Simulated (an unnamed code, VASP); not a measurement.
One calculation of GeS, two programs

```
Ge S
1.0
    10.78405    0.00000    0.00000
     0.00000    3.66755    0.00000
     0.00000    0.00000    4.45353
Ge S
4 4
Direct
  0.12603 0.25000 0.13426
  0.37397 0.75000 0.63426
  0.62603 0.25000 0.36574
  0.87397 0.75000 0.86574
  0.84702 0.25000 0.50332
  0.65298 0.75000 0.00332
  0.34702 0.25000 0.99668
  0.15298 0.75000 0.49668
```

Alike in both runs: functional PBE; k mesh 4 × 8 × 6; occupations gaussian, width 0.02 eV; no spin polarisation.

The unnamed code relaxed the structure, and its values are those at the end. VASP's run is a single point on that final structure, the one shown.

|  | VASP | unnamed code |
| --- | --- | --- |
| version | VASP 6.6.1 | unnamed code |
| potentials or method | VASP PAW PBE potentials, release 64 (Ge_d, S), cutoff 500 eV | scalar-relativistic, plane waves, PAW |
| valence electrons in the cell | 80 | 80 |

The unnamed code gave:

| Quantity | Value |
| --- | --- |
| gap on the k mesh at the Fermi level (eV) | 1.24 |
| least direct gap on the mesh (eV) | 1.24 |
| pressure (GPa) | 0.0 |

Task: Estimate VASP's values.

Result: gap on the k mesh at the Fermi level (eV): 1.23; least direct gap on the mesh (eV): 1.23; pressure (GPa): -0.1.

Time and hardware:

|  | unnamed code | VASP |
| --- | --- | --- |
| wall time | 221 s | not given |
| run on | 1 thread | 1 core |
| processor | Arm Neoverse V2 | AMD EPYC 7R13 (Zen 3) |
| launch command | `dft run input.yaml --threads 1 --pin off --max-ram 2560MiB --backend cpu --events-out ev --progress --plain --runs-dir out` | `mpirun -np 1 vasp_std > vasp.out` |

Each time is that of a single run on a host shared with other jobs, which can slow it. The unnamed code's time covers its whole relaxation, of 6 steps. The unnamed code was a development build.
